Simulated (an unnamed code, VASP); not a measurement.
Given: the input of a run of VASP 6.6.1 on AgBr.

File INCAR:

```
SYSTEM = AgBr
ALGO = Normal
EDIFF = 1E-7
EDIFFG = -0.02
ENCUT = 500
GGA = RP
GGA_COMPAT = .FALSE.
IBRION = 2
ISIF = 3
ISMEAR = -1
IVDW = 13
LASPH = .TRUE.
LCHARG = .FALSE.
LREAL = .FALSE.
LWAVE = .FALSE.
NELM = 120
NELMIN = 4
NSW = 80
PREC = Accurate
SIGMA = 0.05
```

File KPOINTS:

```
k-points
0
G
  8 8 8
  0 0 0
```

File POSCAR:

```
AgBr
1.0
    0.0000000000      2.8701500000      2.8701500000
    2.8701500000      0.0000000000      2.8701500000
    2.8701500000      2.8701500000      0.0000000000
Ag Br
1 1
Direct
    0.0000000000      0.0000000000      0.0000000000
    0.5000000000      0.5000000000      0.5000000000
```

Potentials or basis: VASP PAW PBE potentials, release 64 (Ag, Br).

Launch:

```bash
$ cat potpaw_PBE.64/Ag/POTCAR potpaw_PBE.64/Br/POTCAR > POTCAR
$ mpirun -np 1 vasp_std > vasp.out
```

Set up the same calculation for the unnamed code. Potentials there: all-electron LAPW, scalar-relativistic.

As run (the cutoff follows the program's own potentials):

input.yaml

```yaml
crystal:
  lattice:
    - [0.0, 2.87015, 2.87015]
    - [2.87015, 0.0, 2.87015]
    - [2.87015, 2.87015, 0.0]
  atoms:
    - { symbol: Ag, position: [0.0, 0.0, 0.0] }
    - { symbol: Br, position: [0.5, 0.5, 0.5] }
kpoints:
  mp_grid: { grid: [8, 8, 8] }
scf:
  occupations: { method: fermi_dirac, width: 0.05 }
hamiltonian:
  xc: rpbe
  dispersion: d4
  pseudopotentials: { kind: all_electron, lapw: { basis_error: 0.001 } }
output:
  forces: true
  stress: true
relax:
  f_tol: 0.02
  max_steps: 60
  cell: {}
```

Potentials or basis: all-electron LAPW, scalar-relativistic.

Run with:

```bash
$ dft run input.yaml --threads 1 --pin off --max-ram 3072MiB --backend cpu --events-out ev --progress --plain --runs-dir out
```

Both were run:

|  | VASP | unnamed code | unnamed code less VASP |
| --- | --- | --- | --- |
| relaxed volume (Å³/atom) | 23.50 | 23.49 | -0.006 |
| relaxed length of the cell vector where the two differ most (Å) | 4.051 | 4.050 | -0.0003 |

VASP's potentials were made for PBE, not for RPBE. The unnamed code ran all-electron here, and VASP with PAW potentials.

Time and hardware:

|  | VASP | unnamed code |
| --- | --- | --- |
| wall time | not given | 11 s |
| run on | 1 core | 1 thread |
| processor | Intel Xeon Platinum 8375C (Ice Lake) | Intel Xeon Platinum 8488C (Sapphire Rapids) |
| launch command | `mpirun -np 1 vasp_std > vasp.out` | `dft run input.yaml --threads 1 --pin off --max-ram 3072MiB --backend cpu --events-out ev --progress --plain --runs-dir out` |

Each time is that of a single run on a shared host, so it is rough. The unnamed code's time covers its whole relaxation, of 3 steps. The unnamed code was a development build.
